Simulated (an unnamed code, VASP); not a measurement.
One calculation of N, two programs

```xyz
2
Lattice="9.0000 0.0000 0.0000 0.0000 9.5000 0.0000 0.0000 0.0000 10.0000" Properties=species:S:1:pos:R:3 pbc="T T T"
N     4.5000    4.7500    4.4500
N     4.5000    4.7500    5.5500
```

Alike in both runs: functional PBEsol; k mesh 1 × 1 × 1; occupations fermi-dirac, width 0.02 eV; no spin polarisation.

The unnamed code relaxed the structure, and its values are those at the end. VASP's run is a single point on that final structure, the one shown.

```csv
,VASP,unnamed code
version,VASP 6.6.1,unnamed code
potentials or method,"VASP PAW PBE potentials, release 64 (N), cutoff 520 eV","plane waves, PAW"
valence electrons in the cell,10,10
```

The unnamed code gave:

* rms of the force components (eV/Å): 0.002

Which values does VASP return?

rms of the force components (eV/Å): 1.081.

VASP's potentials were made for PBE, not for PBEsol. One of these differences is far larger than is usual between the two programs; its cause wasn't traced. With one functional, cell and mesh, what is left measures potentials, basis and numerics. The unnamed code's warnings: stress scf threshold loose.

Noted on VASP's run: the standard files for N, O and F lose accuracy on very short bonds.

Run times:

- unnamed code: 11 s of wall time on 1 thread of an Arm Neoverse V1.

Each time is that of a single run on a host shared with other jobs, which can slow it. The unnamed code's time covers its whole relaxation, of 4 steps. The unnamed code was a development build.
